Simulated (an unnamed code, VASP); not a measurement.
**Y: VASP beside the unnamed code**

File POSCAR:

```
Y
1.0
    0.0000000000      2.4601500000      2.4601500000
    2.4850000000     -0.0248500000      2.4850000000
    2.4850000000      2.4850000000     -0.0248500000
Y
1
Direct
    0.0000000000      0.0000000000      0.0000000000
```

Contents of INCAR.step1:

```
SYSTEM = Y
  ALGO = Normal
  EDIFF = 1E-4
  ENCUT = 520
  GGA = PE
  ISMEAR = 0
  LASPH = .True.
  LCHARG = .False.
  LREAL = .False.
  LWAVE = .True.
  NBANDS = 12
  NELM = 60
  PREC = Accurate
  SIGMA = 0.15
```

File INCAR.step2:

```
SYSTEM = Y
  ALGO = Normal
  EDIFF = 1E-6
  ENCUT = 520
  ISIF = 2
  ISMEAR = 0
  ISTART = 1
  LASPH = .True.
  LCHARG = .False.
  LMIXTAU = .True.
  LREAL = .False.
  LWAVE = .False.
  METAGGA = R2SCAN
  NBANDS = 12
  NELM = 60
  PREC = Accurate
  SIGMA = 0.15
```

The input KPOINTS:

```
k-points
0
Gamma
  16 16 16
  0 0 0
```

Input for the unnamed code:

```yaml
crystal:
  lattice:
    - [0.0, 2.46015, 2.46015]
    - [2.485, -0.02485, 2.485]
    - [2.485, 2.485, -0.02485]
  atoms:
    - { symbol: "Y", position: [0.0, 0.0, 0.0] }
basis:
  ecutwfc: 500
kpoints:
  mp_grid: { grid: [16, 16, 16] }
hamiltonian:
  xc: r2scan
scf:
  occupations: { method: gaussian, width: 0.15 }
output:
  forces: true
  stress: true
  eigenvalues: true
  write_density: true
  write_potential: true
  elf: true
  volumetric_format: npy
```

Change from the starting cell: strain -0.0200 x Voigt [0, 0, 0, 1, 0, 0], atoms carried along.

Alike in both runs: task single point; functional r2SCAN; k mesh 16 × 16 × 16; occupations gaussian, width 0.15 eV; no spin polarisation.

|  | VASP | unnamed code |
| --- | --- | --- |
| version | VASP 6.6.1 | unnamed code |
| potentials or method | VASP PAW PBE potentials, release 64 (Y_sv) | scalar-relativistic, plane waves, PAW |
| plane-wave cutoff (eV) | 520 | 500 |
| valence electrons in the cell | 11 | 11 |

```csv
,VASP,unnamed code,unnamed code less VASP
gap on the k mesh at the Fermi level (eV),none,none,-
pressure (GPa),3.4,3.3,-0.08
"traceless stress, the component that is largest in VASP (GPa)",0.66,0.66,+0.001
```

VASP's potentials were made for PBE, not for r2SCAN. A gap of «none» marks a metal or a gap that the smearing closes.

How long it took:

|  | VASP | unnamed code |
| --- | --- | --- |
| wall time | not given | 33 s |
| run on | 1 core | 1 thread |
| processor | AMD EPYC 9R45 (Zen 5) | Arm Neoverse V1 |
| launch command | `mpirun -np 1 vasp_std > vasp.out` | `dft run input.yaml --threads 1 --pin off --max-ram 2560MiB --backend cpu --events-out ev --progress --plain --runs-dir out` |

Each time is that of a single run on a shared host, so it is rough. A run may also have computed things that aren't shown. The unnamed code was a development build. These times show the scale of the cost.
